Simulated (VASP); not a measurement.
# CoSbH4 (Cmmm) in VASP: single point with PBE

Aim: the single point of CoSbH4 with PBE.

All numbers are computed with VASP 6.6.1; they aren't measurements. Logs are shortened: lines on timing, memory, paths and dates and some standing lists are left out, and cuts for length are marked.

## Step 1: The cell of the first run

Symmetry: Cmmm, No. 65, orthorhombic system. Conventional cell: a = 5.199 Å, b = 5.290 Å, c = 5.065 Å, α = 90.00°, β = 90.00°, γ = 90.00°. Within 2.1 Å of Co (site symmetry mmm) lie 4 H at 1.58 Å. Within 3.5 Å of Sb (site symmetry mmm) lie 4 Co at 2.60 to 2.64 Å and 16 H at 2.64 to 3.40 Å. H (site symmetry m) has 1 H at 0.89 Å within 1.2 Å.

## Step 2: Single point, PBE, collinear spin, antiferromagnetic start (11.61 Å³/atom)

Contents of INCAR:

```
PREC     = Accurate       # precision mode
ENCUT    = 600            # plane-wave cutoff, eV
EDIFF    = 1E-6           # SCF threshold, eV
ISMEAR   = 0              # smearing method
SIGMA    = 0.1            # smearing width, eV
LREAL    = F              # projectors in reciprocal space
LASPH    = T              # aspherical terms in the spheres
NELM     = 200            # most SCF steps
ALGO     = Normal         # electronic algorithm
ISIF     = 2              # what is computed and relaxed
LWAVE    = F              # write WAVECAR
LCHARG   = F              # write CHGCAR
ISPIN    = 2              # spin polarisation
MAGMOM   = 0.45 -0.45 0.26 -0.26 0 0 0 0 0 0 0 0 # initial moments
LORBIT   = 11             # projections on sites
LMAXMIX  = 4              # l up to which the mixer works
GGA      = PE             # functional
NBANDS   = 34             # bands
GGA_COMPAT= F
```

Contents of KPOINTS:

```
Automatic mesh
0
Gamma
  8 8 3
```

Contents of POSCAR:

```
CoSbH4
1.0
    2.5993288647     -2.6448733473      0.0000000000
    2.5993288647      2.6448733473      0.0000000000
    0.0000000000      0.0000000000     10.1298049662
Co Sb H
2 2 8
Direct
    0.5000000000      0.5000000000      0.2500000000
    0.5000000000      0.5000000000      0.7500000000
    0.0000000000      0.0000000000      0.2500000000
    0.0000000000      0.0000000000      0.7500000000
    0.5854474011      0.5854474011      0.3998941740
    0.4145525989      0.4145525989      0.3998941740
    0.4145525989      0.4145525989      0.1001058260
    0.5854474011      0.5854474011      0.1001058260
    0.5854474799      0.5854474799      0.8998942879
    0.4145525201      0.4145525201      0.8998942879
    0.4145525201      0.4145525201      0.6001057121
    0.5854474799      0.5854474799      0.6001057121
```

Potentials or basis: VASP PAW PBE potentials, release 64 (Co, Sb, H).

On the command line:

```sh
> cat potpaw_PBE.64/Co/POTCAR potpaw_PBE.64/Sb/POTCAR potpaw_PBE.64/H/POTCAR > POTCAR
> mpirun -np 1 vasp_std > vasp.out
```

OUTCAR:

```text
PREC = Accurate
   ENCUT = 600
   EDIFF = 1E-6
   ISMEAR = 0
   LREAL = F
   LASPH = T
   NELM = 200
   ISIF = 2
   ISPIN = 2
   LORBIT = 11
   GGA = PE

 ion  position               nearest neighbor table
   1  0.500  0.500  0.250-   5 1.58   6 1.58   7 1.58   8 1.58   3 2.60   3 2.60   3 2.64   3 2.64

   2  0.500  0.500  0.750-   9 1.58  10 1.58  11 1.58  12 1.58   4 2.60   4 2.60   4 2.64   4 2.64

   3  0.000  0.000  0.250-   1 2.60   1 2.60   1 2.64   1 2.64
   4  0.000  0.000  0.750-   2 2.60   2 2.60   2 2.64   2 2.64
   5  0.585  0.585  0.400-   1 1.58
   6  0.415  0.415  0.400-   1 1.58
   7  0.415  0.415  0.100-   1 1.58
   8  0.585  0.585  0.100-   1 1.58
   9  0.585  0.585  0.900-   2 1.58
  10  0.415  0.415  0.900-   2 1.58
  11  0.415  0.415  0.600-   2 1.58
  12  0.585  0.585  0.600-   2 1.58
[... 8 lines left out ...]
 A1 = (   2.5993288647,  -2.6448733473,   0.0000000000)
 A2 = (   2.5993288647,   2.6448733473,   0.0000000000)
 A3 = (   0.0000000000,   0.0000000000,  10.1298049662)

Analysis of symmetry for initial positions (statically):
=====================================================================
 Subroutine PRICEL returns following result:

  LATTYP: Found a base centered orthorhombic cell.
 ALAT       =     5.1986577294
 B/A-ratio  =     1.0175216315
 C/A-ratio  =     0.9742711959
[... 12 lines left out ...]
 Subroutine GETGRP returns: Found  8 space group operations
 (whereof  8 operations were pure point group operations)
 out of a pool of  8 trial point group operations.

The static configuration has the point symmetry D_2h.

Analysis of symmetry for dynamics (positions and initial velocities):
=====================================================================
 Subroutine PRICEL returns following result:

  LATTYP: Found a base centered orthorhombic cell.
 ALAT       =     5.1986577294
 B/A-ratio  =     1.0175216315
 C/A-ratio  =     0.9742711959
[... 12 lines left out ...]
 Subroutine GETGRP returns: Found  8 space group operations
 (whereof  8 operations were pure point group operations)
 out of a pool of  8 trial point group operations.

The dynamic configuration has the point symmetry D_2h.

Analysis of structural, dynamic, and magnetic symmetry:
=====================================================================
 Subroutine PRICEL returns following result:

  LATTYP: Found a base centered orthorhombic cell.
 ALAT       =     5.1986577294
 B/A-ratio  =     1.0175216315
 C/A-ratio  =     0.9742711959
[... 12 lines left out ...]
 Subroutine GETGRP returns: Found  8 space group operations
 (whereof  8 operations were pure point group operations)
 out of a pool of  8 trial point group operations.

The overall configuration has the point symmetry D_2h.

 Subroutine INISYM returns: Found  8 space group operations
 (whereof  8 operations are pure point group operations),
 and found     2 'primitive' translations

----------------------------------------------------------------------------------------

                                     Primitive cell

  volume of cell :      69.6414

  direct lattice vectors                    reciprocal lattice vectors
     2.599328865 -2.644873347  0.000000000     0.192357345 -0.189044969  0.000000000
     2.599328865  2.644873347  0.000000000     0.192357345  0.189044969  0.000000000
     0.000000000  0.000000000  5.064902483     0.000000000  0.000000000  0.197437168

  length of vectors
     3.708350788  3.708350788  5.064902483     0.269702333  0.269702333  0.197437168

  position of ions in fractional coordinates (direct lattice)
     0.500000000  0.500000000  0.500000000
     0.000000000  0.000000000  0.500000000
     0.585447401  0.585447401  0.799788348
     0.414552599  0.414552599  0.799788348
     0.414552599  0.414552599  0.200211652
     0.585447401  0.585447401  0.200211652

  ion indices of the primitive-cell ions
   primitive index   ion index
                 1           1
                 2           3
                 3           5
                 4           6
                 5           7
                 6           8

----------------------------------------------------------------------------------------

 KPOINTS: Automatic mesh

Automatic generation of k-mesh.
 Grid dimensions read from file:
 generate k-points for:    8    8    3

 Generating k-lattice:

  Cartesian coordinates                     Fractional coordinates (reciprocal lattice)
     0.024044668 -0.023630621  0.000000000     0.125000000  0.000000000  0.000000000
     0.024044668  0.023630621  0.000000000     0.000000000  0.125000000  0.000000000
[... 42 lines left out ...]
   total plane-waves  NPLWV =  75600
   dimension x,y,z NGX =    30 NGY =   30 NGZ =   84
   dimension x,y,z NGXF=    60 NGYF=   60 NGZF=  168
   ions per type =               2   2   8
   NGX,Y,Z   is equivalent  to a cutoff of  13.45, 13.45, 13.79 a.u.
   NGXF,Y,Z  is equivalent  to a cutoff of  26.90, 26.90, 27.57 a.u.
 SYSTEM =  unknown system
   PREC   = accura    normal or accurate (medium, high low for compatibility)
   ISTART =      0    job   : 0-new  1-cont  2-samecut
   ICHARG =      2    charge: 1-file 2-atom 10-const
   ISPIN  =      2    spin polarized calculation?
   LNONCOLLINEAR =      F non collinear calculations
   LSORBIT =      F    spin-orbit coupling
   LASPH  =      T    aspherical Exc in radial PAW
   ENCUT  =  600.0 eV  44.10 Ry    6.64 a.u.   7.41  7.41 20.23*2*pi/ulx,y,z
   NELM   =    200;   NELMIN=  2; NELMDL= -5     # of ELM steps
   EDIFF  = 0.1E-05   stopping-criterion for ELM
   LREAL  =      F    real-space projection
   EDIFFG = 0.1E-04   stopping-criterion for IOM
   NSW    =      0    number of steps for IOM
   IBRION =     -1    ionic relax: 0-MD 1-quasi-New 2-CG
   NFREE  =      0    steps in history (QN), initial steepest desc. (CG)
   ISIF   =      2    stress and relaxation
   ISYM   =      2    0-nonsym 1-usesym 2-fastsym
   POTIM  = 0.5000    time-step for ionic-motion
   TEBEG  =    0.0;   TEEND  =   0.0 temperature during run
   PSTRESS=    0.0 pullay stress
   NELECT =      36.0000    total number of electrons
   NUPDOWN=      -1.0000    fix difference up-down
   EMIN   =  10.00;   EMAX   =-10.00  energy-range for DOS
   EFERMI =   0.00;   METHOD = LEGACY
   ISMEAR =     0;   SIGMA  =   0.10  broadening in eV -4-tet -1-fermi 0-gaus
   EFERMI_NEDOS =   21; number of points for ismear=-14 and -15
   IALGO  =     38    algorithm
   IMIX   =      4    mixing-type and parameters
     AMIX     =   0.40;   BMIX     =  1.00
     AMIX_MAG =   1.60;   BMIX_MAG =  1.00
  volume/ion in A,a.u.               =      11.61        78.33
  Fermi-wavevector in a.u.,A,eV,Ry     =   1.042821  1.970647 14.796016  1.087476
  Thomas-Fermi vector in A             =   2.177504
   LORBIT       =     11    0 simple, 1 ext, 2 COOP (PROOUT), +10 PAW based schemes
   GGA     = PE    functional components
   LHFCALC =     F    Hartree Fock is set to
   AEXX    =    0.0000 exact exchange contribution
   IVDW    =     0    specifies the selected vdW correction
   LEPSILON=     F    determine dielectric tensor
   LRPA    =     F    only Hartree local field effects (RPA)
 spin polarized calculation
 Gauss-broadening in eV      SIGMA  =   0.10
  energy-cutoff  :      600.00
  volume of cell :      139.28
 maximum number of plane-waves:      4684
 NGX is ok and might be reduce to    30

 number of electron      36.0000002 magnetization       0.0000000

 number of electron      36.0000001 magnetization      -0.0000000

 Free energy of the ion-electron system (eV)
  ---------------------------------------------------
  ext. energy  EPLUGINS =         0.00000000
  ---------------------------------------------------
  free energy    TOTEN  =       -45.99967668 eV

  energy without entropy =      -45.98532296  energy(sigma->0) =      -45.99249982

 E-fermi :   4.3353     XC(G=0):  -8.9449

 val. band max:        4.3226206910   @ k =   0.5000   0.2500   0.3333
 cond. band min:       4.3718426870   @ k =   0.3750   0.3750   0.0000
 fundamental gap:      0.0492219961
 Fermi energy:         4.3353044923

 spin component 1

 k-point     1 :       0.0000    0.0000    0.0000
  band No.  band energies     occupation
      1      -7.7552      1.00000
      2      -7.2017      1.00000
      3      -5.3135      1.00000
      4      -4.1209      1.00000
      5      -3.5552      1.00000
      6      -3.2517      1.00000
[... 781 lines left out ...]
     29      11.2922      0.00000
     30      11.4357      0.00000

 [... further k-points ...]

 spin component 2

 k-point     1 :       0.0000    0.0000    0.0000
  band No.  band energies     occupation
      1      -7.7552      1.00000
      2      -7.2017      1.00000
      3      -5.3135      1.00000
      4      -4.1209      1.00000
      5      -3.5552      1.00000
      6      -3.2517      1.00000
[... 781 lines left out ...]
     29      11.2922      0.00000
     30      11.4357      0.00000

 [... further k-points ...]

 [bands above 30 left out]

------------------------ aborting loop because EDIFF is reached ----------------------------------------

  FORCE on cell =-STRESS in cart. coord.  units (eV):
  Direction    XX          YY          ZZ          XY          YZ          ZX
  --------------------------------------------------------------------------------------
  -------------------------------------------------------------------------------------
  Total        1.5079726      1.5898048      1.9022284      0.0000000      0.0000000      0.0000000
  in kB       17.3462994     18.2876204     21.8814475      0.0000000      0.0000000      0.0000000
  external PRESSURE =      19.1717891 kB  Pullay stress =       0.0000000 kB

 VOLUME and BASIS-vectors are now :
 -----------------------------------------------------------------------------
  energy-cutoff  :      600.00
  volume of cell :      139.28
      direct lattice vectors                 reciprocal lattice vectors
     2.599328865 -2.644873347  0.000000000     0.192357345 -0.189044969  0.000000000
     2.599328865  2.644873347  0.000000000     0.192357345  0.189044969  0.000000000
     0.000000000  0.000000000 10.129804966     0.000000000  0.000000000  0.098718584

 POSITION                                       TOTAL-FORCE (eV/Angst)
 -----------------------------------------------------------------------------------
      2.59933      0.00000      2.53245         0.000000      0.000000     -0.000000
      2.59933      0.00000      7.59735         0.000000     -0.000000     -0.000000
      0.00000      0.00000      2.53245         0.000000      0.000000     -0.000000
      0.00000      0.00000      7.59735         0.000000     -0.000000     -0.000000
      3.04354      0.00000      4.05085        -0.008141      0.000000      0.016389
      2.15512      0.00000      4.05085         0.008141      0.000000      0.016389
      2.15512      0.00000      1.01405         0.008141      0.000000     -0.016389
      3.04354      0.00000      1.01405        -0.008141      0.000000     -0.016389
      3.04354      0.00000      9.11575        -0.008141      0.000000      0.016389
      2.15512      0.00000      9.11575         0.008141      0.000000      0.016389
      2.15512      0.00000      6.07895         0.008141      0.000000     -0.016389
      3.04354      0.00000      6.07895        -0.008141      0.000000     -0.016389
 -----------------------------------------------------------------------------------
    total drift:                                0.000000      0.000000      0.000000

  FREE ENERGIE OF THE ION-ELECTRON SYSTEM (eV)
  ---------------------------------------------------
  free  energy   TOTEN  =       -45.9996766758 eV

  energy  without entropy=      -45.9853229634  energy(sigma->0) =      -45.99249982

 total charge

# of ion       s       p       d       tot
------------------------------------------
    1        0.440   0.561   7.595   8.596
    2        0.440   0.561   7.595   8.596
    3        1.158   1.200   0.046   2.404
    4        1.158   1.200   0.046   2.404
    5        0.552   0.035   0.000   0.587
    6        0.552   0.035   0.000   0.587
    7        0.552   0.035   0.000   0.587
    8        0.552   0.035   0.000   0.587
    9        0.552   0.035   0.000   0.587
   10        0.552   0.035   0.000   0.587
   11        0.552   0.035   0.000   0.587
   12        0.552   0.035   0.000   0.587
--------------------------------------------------
tot          7.613   3.801  15.281  26.695

 magnetization (x)

# of ion       s       p       d       tot
------------------------------------------
    1       -0.001   0.004   0.390   0.393
    2        0.001  -0.004  -0.390  -0.393
    3        0.009   0.229   0.000   0.239
    4       -0.009  -0.229  -0.000  -0.239
    5        0.003   0.001   0.000   0.004
    6        0.003   0.001   0.000   0.004
    7        0.003   0.001   0.000   0.004
    8        0.003   0.001   0.000   0.004
    9       -0.003  -0.001   0.000  -0.004
   10       -0.003  -0.001   0.000  -0.004
   11       -0.003  -0.001   0.000  -0.004
   12       -0.003  -0.001   0.000  -0.004
--------------------------------------------------
tot          0.000   0.000   0.000   0.000
```

Wall time 19 min (1 thread of Intel Xeon 8259CL, shared host); peak memory 0.57 GiB.

Results:

```
Free energy                                           : -45.9997 eV
Pressure                                              : 1.9 GPa
Largest force                                         : 0.018 eV/Å
Band gap on the k mesh                                : zero (filled and empty bands overlap)
Net moment                                            : 0.00 μB per cell
Site moments                                          : Co +0.39, -0.39; Sb +0.24, -0.24; H +0.00, -0.00 (each value once) μB
Valence electrons inside the program's atomic spheres : Co 8.60; Sb 2.40; H 0.59
```

Forces in eV/Å, atoms in the order of the input:
```
Co   0.000  0.000  0.000
Co   0.000  0.000  0.000
Sb   0.000  0.000  0.000
Sb   0.000  0.000  0.000
H   -0.008  0.000  0.016
H    0.008  0.000  0.016
H    0.008  0.000 -0.016
H   -0.008  0.000 -0.016
H   -0.008  0.000  0.016
H    0.008  0.000  0.016
H    0.008  0.000 -0.016
H   -0.008  0.000 -0.016
```

Stress tensor (GPa, compression positive):
```
1.73 0.00 0.00
0.00 1.83 0.00
0.00 0.00 2.19
```

Levels at points of the mesh, in eV from the Fermi level:
Spin up:
```
           k point  band 14  band 15  band 16  band 17  band 18  band 19  band 20  band 21  band 22  band 23
(0.00, 0.00, 0.00)    -1.32    -0.97    -0.66    -0.63    -0.26     0.14     0.37     0.50     0.61     2.69
(0.50, 0.00, 0.00)    -1.76    -1.33    -1.08    -0.34     0.74     1.05     1.81     2.62     3.62     3.89
(0.50, 0.50, 0.00)    -1.89    -1.44    -1.19    -1.16    -0.93    -0.68    -0.62    -0.13     0.60     2.29
```
Spin down:
| k point | band 16 | band 17 | band 18 | band 19 | band 20 | band 21 |
| --- | --- | --- | --- | --- | --- | --- |
| (0.00, 0.00, 0.00) | -0.66 | -0.63 | -0.26 | 0.14 | 0.37 | 0.50 |
| (0.50, 0.00, 0.00) | -1.08 | -0.34 | 0.74 | 1.05 | 1.81 | 2.62 |
| (0.50, 0.50, 0.00) | -1.19 | -1.16 | -0.93 | -0.68 | -0.62 | -0.13 |

Caveat: the antiferromagnetic order is the one typed at the start, and another may lie lower; spin-orbit coupling is left out, which moves the levels of the heavy elements.

The gap in the log of VASP goes by the Fermi energy; the results here count the filled bands.